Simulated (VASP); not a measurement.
Write the native input for VASP 6.6.1 that does the following.

* Task: relaxation of cell and atoms
* Functional: LDA
* Potentials or basis: VASP PAW LDA potentials, release 64 (Pt)
* Cutoff: 500 eV
* k mesh: 9 × 9 × 5
* Occupations: methfessel-paxton, width 0.1 eV
* Spin: no spin polarisation
* Dipole correction: no
* Further INCAR settings: ALGO = Normal; EDIFF = 1e-07; IBRION = 2; EDIFFG = -0.03; NSW = 80; ISIF = 3

The structure of Pt lies in POSCAR:

```
Pt
1.0
    2.7606660000      0.0000000000      0.0000000000
   -1.3803330000      2.3908070000      0.0000000000
    0.0000000000      0.0000000000      4.7921340000
Pt
2
Direct
    0.6666666667      0.3333333333      0.7500000000
    0.3333333333      0.6666666667      0.2500000000
```

This isn't the form of Pt at room conditions, which is fcc.

One way to write it, as run:

INCAR

```
PREC     = Accurate       # precision mode
ENCUT    = 500            # plane-wave cutoff, eV
EDIFF    = 1E-7           # SCF threshold, eV
ISMEAR   = 1              # smearing method
SIGMA    = 0.1            # smearing width, eV
LREAL    = False          # projectors in reciprocal space
LASPH    = True           # aspherical terms in the spheres
NELM     = 120            # most SCF steps
ALGO     = Normal         # electronic algorithm
ISIF     = 3              # what is computed and relaxed
LWAVE    = False          # write WAVECAR
LCHARG   = False          # write CHGCAR
GGA      = CA             # functional
IBRION   = 2              # ionic algorithm
NSW      = 80             # ionic steps
EDIFFG   = -0.03          # ionic threshold
GGA_COMPAT= False        
NELMIN   = 4
```

KPOINTS

```
regular mesh
0
Gamma
  9 9 5
```

Potentials or basis: VASP PAW LDA potentials, release 64 (Pt).

Launch:

```console
$ cat potpaw_LDA.64/Pt/POTCAR > POTCAR
$ mpirun -np 1 vasp_std > vasp.out
```

It gave:

```json
{
  "Relaxed volume": "14.87 Å³/atom",
  "Relaxed cell": "a = 2.709 Å, b = 2.709 Å, c = 4.677 Å, α = 90.00°, β = 90.00°, γ = 120.00°",
  "Space group after relaxing (to 0.1 Å)": "P6_3/mmc (No. 194)",
  "Energy gained by relaxing": "49.2 meV/atom",
  "Ionic steps": "6",
  "Pressure after relaxing": "0.1 GPa",
  "Band gap on the k mesh": "zero (bands 10 and 11 overlap by 1.13 eV)"
}
```

Caveat: spin-orbit coupling is left out, which moves the levels of the heavy elements.

It took 58 s on 1 thread of Intel Xeon 8481C, with other jobs on the host, peak memory 0.14 GiB.
